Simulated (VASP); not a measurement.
# GaP (F-43m) in VASP: relaxation of cell and atoms with LDA

Aim: the relaxation of cell and atoms of GaP with LDA.

Program: VASP 6.6.1. These are calculated values, not measurements. Logs are shortened: lines on timing, memory, paths and dates and some standing lists are left out, and cuts for length are marked.

### 1 The cell of the first run

It takes space group F-43m (No. 216, cubic). The conventional cell has a = 5.391 Å, b = 5.391 Å, c = 5.391 Å, α = 90.00°, β = 90.00°, γ = 90.00°. Ga (site symmetry -43m) has 4 P at 2.33 Å within 3.1 Å. P (site symmetry -43m) has 4 Ga at 2.33 Å within 3.1 Å.

### 2 Relaxation of cell and atoms, LDA

Input file INCAR:

```
SYSTEM = GaP
PREC     = Accurate       ! precision mode
ENCUT    = 500            ! plane-wave cutoff, eV
EDIFF    = 1E-7           ! SCF threshold, eV
ISMEAR   = 0              ! smearing method
SIGMA    = 0.01           ! smearing width, eV
LREAL    = .FALSE.        ! projectors in reciprocal space
LASPH    = .TRUE.         ! aspherical terms in the spheres
NELM     = 120            ! most SCF steps
ALGO     = Normal         ! electronic algorithm
ISIF     = 3              ! what is computed and relaxed
LWAVE    = .FALSE.        ! write WAVECAR
LCHARG   = .FALSE.        ! write CHGCAR
IBRION   = 2              ! ionic algorithm
NSW      = 80             ! ionic steps
EDIFFG   = -0.001         ! ionic threshold
GGA_COMPAT= .FALSE.      
NELMIN   = 4
```

Input file KPOINTS:

```
Automatic mesh
0
G
  8 8 8
  0 0 0
```

Input file POSCAR:

```
GaP
1.0
    0.0000000000      2.6956500742      2.6956500742
    2.6956500742      0.0000000000      2.6956500742
    2.6956500742      2.6956500742      0.0000000000
Ga P
1 1
Direct
    0.0000000000      0.0000000000      0.0000000000
    0.2500000000      0.2500000000      0.2500000000
```

Potentials or basis: VASP PAW LDA potentials, release 64 (Ga_d, P).

Run with:

```
cat potpaw_LDA.64/Ga_d/POTCAR potpaw_LDA.64/P/POTCAR > POTCAR
mpirun -np 1 vasp_std > vasp.out
```

OUTCAR:

```text
SYSTEM = GaP
   PREC = Accurate
   ENCUT = 500
   EDIFF = 1E-7
   ISMEAR = 0
   LREAL = .FALSE.
   LASPH = .TRUE.
   NELM = 120
   ISIF = 3
   IBRION = 2
   NSW = 80
   EDIFFG = -0.001
   NELMIN = 4

 ion  position               nearest neighbor table
   1  0.000  0.000  0.000-   2 2.33   2 2.33   2 2.33   2 2.33
   2  0.250  0.250  0.250-   1 2.33   1 2.33   1 2.33   1 2.33

  LATTYP: Found a face centered cubic cell.
 ALAT       =     5.3913001484

  Lattice vectors:

 A1 = (   0.0000000000,   2.6956500742,   2.6956500742)
 A2 = (   2.6956500742,   0.0000000000,   2.6956500742)
 A3 = (   2.6956500742,   2.6956500742,   0.0000000000)

Analysis of symmetry for initial positions (statically):
=====================================================================
 Subroutine PRICEL returns:
 Original cell was already a primitive cell.

 Routine SETGRP: Setting up the symmetry group for a
 face centered cubic supercell.

 Subroutine GETGRP returns: Found 24 space group operations
 (whereof 24 operations were pure point group operations)
 out of a pool of 48 trial point group operations.

The static configuration has the point symmetry T_d .

Analysis of symmetry for dynamics (positions and initial velocities):
=====================================================================
 Subroutine PRICEL returns:
 Original cell was already a primitive cell.

 Routine SETGRP: Setting up the symmetry group for a
 face centered cubic supercell.

 Subroutine GETGRP returns: Found 24 space group operations
 (whereof 24 operations were pure point group operations)
 out of a pool of 48 trial point group operations.

The dynamic configuration has the point symmetry T_d .

 Subroutine INISYM returns: Found 24 space group operations
 (whereof 24 operations are pure point group operations),
 and found     1 'primitive' translations

----------------------------------------------------------------------------------------

                                     Primitive cell

  volume of cell :      39.1760

  direct lattice vectors                    reciprocal lattice vectors
     0.000000000  2.695650074  2.695650074    -0.185484015  0.185484015  0.185484015
     2.695650074  0.000000000  2.695650074     0.185484015 -0.185484015  0.185484015
     2.695650074  2.695650074  0.000000000     0.185484015  0.185484015 -0.185484015

  length of vectors
     3.812224894  3.812224894  3.812224894     0.321267739  0.321267739  0.321267739

  position of ions in fractional coordinates (direct lattice)
     0.000000000  0.000000000  0.000000000
     0.250000000  0.250000000  0.250000000

  ion indices of the primitive-cell ions
   primitive index   ion index
                 1           1
                 2           2

----------------------------------------------------------------------------------------

 KPOINTS: Automatic mesh

Automatic generation of k-mesh.
 Grid dimensions read from file:
 generate k-points for:    8    8    8

 Generating k-lattice:

  Cartesian coordinates                     Fractional coordinates (reciprocal lattice)
    -0.023185502  0.023185502  0.023185502     0.125000000  0.000000000  0.000000000
     0.023185502 -0.023185502  0.023185502     0.000000000  0.125000000  0.000000000
     0.023185502  0.023185502 -0.023185502     0.000000000  0.000000000  0.125000000

  Length of vectors
     0.040158467  0.040158467  0.040158467

  Shift w.r.t. Gamma in fractional coordinates (k-lattice)
     0.000000000  0.000000000  0.000000000

 Subroutine IBZKPT returns following result:
 ===========================================

 Found     29 irreducible k-points:

 Following reciprocal coordinates:
            Coordinates               Weight
  0.000000  0.000000  0.000000      1.000000
  0.125000  0.000000  0.000000      8.000000
  0.250000  0.000000  0.000000      8.000000
  0.375000  0.000000  0.000000      8.000000
  0.500000  0.000000  0.000000      4.000000
  0.125000  0.125000  0.000000      6.000000
[... 16 lines left out ...]
  0.500000  0.250000  0.125000     48.000000
 -0.375000  0.250000  0.125000     24.000000
 [... further k-points ...]
   k-points           NKPTS =     29   k-points in BZ     NKDIM =     29   number of bands    NBANDS=     13
   number of dos      NEDOS =    301   number of ions     NIONS =      2
   total plane-waves  NPLWV =  21952
   dimension x,y,z NGX =    28 NGY =   28 NGZ =   28
   dimension x,y,z NGXF=    56 NGYF=   56 NGZF=   56
   ions per type =               1   1
   NGX,Y,Z   is equivalent  to a cutoff of  12.21, 12.21, 12.21 a.u.
   NGXF,Y,Z  is equivalent  to a cutoff of  24.42, 24.42, 24.42 a.u.
 SYSTEM =  GaP
   PREC   = accura    normal or accurate (medium, high low for compatibility)
   ISTART =      0    job   : 0-new  1-cont  2-samecut
   ICHARG =      2    charge: 1-file 2-atom 10-const
   ISPIN  =      1    spin polarized calculation?
   LNONCOLLINEAR =      F non collinear calculations
   LSORBIT =      F    spin-orbit coupling
   LASPH  =      T    aspherical Exc in radial PAW
   ENCUT  =  500.0 eV  36.75 Ry    6.06 a.u.   6.95  6.95  6.95*2*pi/ulx,y,z
   NELM   =    120;   NELMIN=  4; NELMDL= -5     # of ELM steps
   EDIFF  = 0.1E-06   stopping-criterion for ELM
   LREAL  =      F    real-space projection
   EDIFFG = -.1E-02   stopping-criterion for IOM
   NSW    =     80    number of steps for IOM
   IBRION =      2    ionic relax: 0-MD 1-quasi-New 2-CG
   NFREE  =      1    steps in history (QN), initial steepest desc. (CG)
   ISIF   =      3    stress and relaxation
   ISYM   =      2    0-nonsym 1-usesym 2-fastsym
   POTIM  = 0.5000    time-step for ionic-motion
   TEBEG  =    0.0;   TEEND  =   0.0 temperature during run
   PSTRESS=    0.0 pullay stress
   NELECT =      18.0000    total number of electrons
   NUPDOWN=      -1.0000    fix difference up-down
   EMIN   =  10.00;   EMAX   =-10.00  energy-range for DOS
   EFERMI =   0.00;   METHOD = LEGACY
   ISMEAR =     0;   SIGMA  =   0.01  broadening in eV -4-tet -1-fermi 0-gaus
   EFERMI_NEDOS =   21; number of points for ismear=-14 and -15
   IALGO  =     38    algorithm
   IMIX   =      4    mixing-type and parameters
     AMIX     =   0.40;   BMIX     =  1.00
     AMIX_MAG =   1.60;   BMIX_MAG =  1.00
  volume/ion in A,a.u.               =      19.59       132.19
  Fermi-wavevector in a.u.,A,eV,Ry     =   1.263258  2.387212 21.712469  1.595821
  Thomas-Fermi vector in A             =   2.396624
   LORBIT       =      0    0 simple, 1 ext, 2 COOP (PROOUT), +10 PAW based schemes
   GGA     = CA    functional components
   LHFCALC =     F    Hartree Fock is set to
   AEXX    =    0.0000 exact exchange contribution
   IVDW    =     0    specifies the selected vdW correction
   LEPSILON=     F    determine dielectric tensor
   LRPA    =     F    only Hartree local field effects (RPA)
 conjugate gradient relaxation of ions
 non-spin polarized calculation
 Gauss-broadening in eV      SIGMA  =   0.01
  energy-cutoff  :      500.00
  volume of cell :       39.18
 maximum number of plane-waves:      1006
   NGX = 13   NGY = 13   NGZ = 13

--------------------------------------- Ionic step        1  -------------------------------------------

 number of electron      17.9999998 magnetization

 Free energy of the ion-electron system (eV)
  ---------------------------------------------------
  ext. energy  EPLUGINS =         0.00000000
  ---------------------------------------------------
  free energy    TOTEN  =       -10.45066228 eV

  energy without entropy =      -10.45066228  energy(sigma->0) =      -10.45066228

------------------------ aborting loop because EDIFF is reached ----------------------------------------

  FORCE on cell =-STRESS in cart. coord.  units (eV):
  Direction    XX          YY          ZZ          XY          YZ          ZX
  --------------------------------------------------------------------------------------
  -------------------------------------------------------------------------------------
  Total        0.0284319      0.0284319      0.0284319      0.0000000      0.0000000     -0.0000000
  in kB        1.1627760      1.1627760      1.1627760      0.0000000      0.0000000     -0.0000000
  external PRESSURE =       1.1627760 kB  Pullay stress =       0.0000000 kB

 VOLUME and BASIS-vectors are now :
 -----------------------------------------------------------------------------
  energy-cutoff  :      500.00
  volume of cell :       39.18
      direct lattice vectors                 reciprocal lattice vectors
     0.000000000  2.695650074  2.695650074    -0.185484015  0.185484015  0.185484015
     2.695650074  0.000000000  2.695650074     0.185484015 -0.185484015  0.185484015
     2.695650074  2.695650074  0.000000000     0.185484015  0.185484015 -0.185484015
[... 37 lines left out ...]
 POSITION                                       TOTAL-FORCE (eV/Angst)
 -----------------------------------------------------------------------------------
      2.69750      2.69750      5.39500        -0.000000     -0.000000     -0.000000
      1.34875      1.34875      1.34875         0.000000      0.000000      0.000000
 -----------------------------------------------------------------------------------
    total drift:                                0.000000      0.000000      0.000000

  FREE ENERGIE OF THE ION-ELECTRON SYSTEM (eV)
  ---------------------------------------------------
  free  energy   TOTEN  =       -10.4506701233 eV

  energy  without entropy=      -10.4506701233  energy(sigma->0) =      -10.45067012

--------------------------------------- Ionic step        3  -------------------------------------------

 number of electron      17.9999999 magnetization

 Free energy of the ion-electron system (eV)
  ---------------------------------------------------
  ext. energy  EPLUGINS =         0.00000000
  ---------------------------------------------------
  free energy    TOTEN  =       -10.45067824 eV

  energy without entropy =      -10.45067824  energy(sigma->0) =      -10.45067824

 E-fermi :   4.9198     XC(G=0): -10.3053

 val. band max:        4.8359371225   @ k =   0.0000   0.0000   0.0000
 cond. band min:       6.2679090340   @ k =   0.5000   0.5000   0.0000
 fundamental gap:      1.4319719115
 Fermi energy:         4.9198479191

 k-point     1 :       0.0000    0.0000    0.0000
  band No.  band energies     occupation
      1      -9.9279      2.00000
      2      -9.9279      2.00000
      3      -9.9279      2.00000
      4      -9.8199      2.00000
      5      -9.8199      2.00000
      6      -7.9153      2.00000
      7       4.8359      2.00000
      8       4.8359      2.00000
      9       4.8359      2.00000
     10       6.7355      0.00000
     11       8.6196      0.00000
     12       8.6196      0.00000
     13       8.6196      0.00000

 k-point     2 :       0.1250    0.0000    0.0000
  band No.  band energies     occupation
      1      -9.9423      2.00000
      2      -9.9227      2.00000
      3      -9.9227      2.00000
      4      -9.8200      2.00000
      5      -9.8200      2.00000
      6      -7.7045      2.00000
      7       3.1598      2.00000
      8       4.5900      2.00000
      9       4.5900      2.00000
     10       7.3057      0.00000
     11       8.9873      0.00000
[... 339 lines left out ...]
 k-point    24 :      -0.3750    0.2500    0.1250
  band No.  band energies     occupation
      1     -10.0195      2.00000
      2      -9.8947      2.00000
      3      -9.8810      2.00000
      4      -9.8259      2.00000
      5      -9.8120      2.00000
      6      -5.2956      2.00000
      7      -1.8129      2.00000
      8       1.4767      2.00000
      9       2.7887      2.00000
     10       8.2701      0.00000
     11       8.9880      0.00000
     12      11.2964      0.00000
     13      12.7345      0.00000

 [... further k-points ...]

------------------------ aborting loop because EDIFF is reached ----------------------------------------

  FORCE on cell =-STRESS in cart. coord.  units (eV):
  Direction    XX          YY          ZZ          XY          YZ          ZX
  --------------------------------------------------------------------------------------
  -------------------------------------------------------------------------------------
  Total        0.0009236      0.0009236      0.0009236      0.0000000      0.0000000      0.0000000
  in kB        0.0377282      0.0377282      0.0377282      0.0000000      0.0000000      0.0000000
  external PRESSURE =       0.0377282 kB  Pullay stress =       0.0000000 kB

 VOLUME and BASIS-vectors are now :
 -----------------------------------------------------------------------------
  energy-cutoff  :      500.00
  volume of cell :       39.22
      direct lattice vectors                 reciprocal lattice vectors
    -0.000000000  2.696732598  2.696732598    -0.185409558  0.185409558  0.185409558
     2.696732598  0.000000000  2.696732598     0.185409558 -0.185409558  0.185409558
     2.696732598  2.696732598  0.000000000     0.185409558  0.185409558 -0.185409558

 POSITION                                       TOTAL-FORCE (eV/Angst)
 -----------------------------------------------------------------------------------
      0.00000      0.00000      0.00000         0.000000      0.000000     -0.000000
      1.34837      1.34837      1.34837        -0.000000      0.000000      0.000000
 -----------------------------------------------------------------------------------
    total drift:                                0.000000      0.000000      0.000000

  FREE ENERGIE OF THE ION-ELECTRON SYSTEM (eV)
  ---------------------------------------------------
  free  energy   TOTEN  =       -10.4506782444 eV

  energy  without entropy=      -10.4506782444  energy(sigma->0) =      -10.45067824

 reached required accuracy - stopping structural energy minimisation
```

Run time: 22 s. Hardware: 1 thread of Intel Xeon (Emerald Rapids), shared host; peak memory 0.15 GiB.

What came out:

```yaml
Free_energy: -10.4507 eV
Relaxed_volume: 19.61 Å³/atom
Relaxed_cell: a = 3.814 Å, b = 3.814 Å, c = 3.814 Å, α = 60.00°, β = 60.00°, γ = 60.00°
Space_group_after_relaxing_to_0.1_Å: F-43m (No. 216)
Energy_gained_by_relaxing: 0.0 meV/atom
Ionic_steps: 3
Pressure_after_relaxing: 0.0 GPa
Band_gap_on_the_k_mesh: 1.43 eV (least direct gap 1.90 eV)
```

Final structure:
```
Ga P
1.0
     0.00000    2.69673    2.69673
     2.69673    0.00000    2.69673
     2.69673    2.69673    0.00000
Ga P
1 1
Direct
  0.00000 0.00000 0.00000
  0.25000 0.25000 0.25000
```

Levels at points of the mesh, in eV from the valence-band top:
```tsv
k point	band 5	band 6	band 7	band 8	band 9	band 10	band 11	band 12	band 13
(0.00, 0.00, 0.00)	-14.66	-12.75	0.00	0.00	0.00	1.90	3.78	3.78	3.78
(0.50, 0.00, 0.00)	-14.65	-10.56	-6.89	-1.18	-1.18	1.61	4.62	4.62	8.11
(0.50, 0.50, 0.00)	-14.63	-9.60	-6.99	-2.82	-2.82	1.43	1.65	10.69	10.69
```
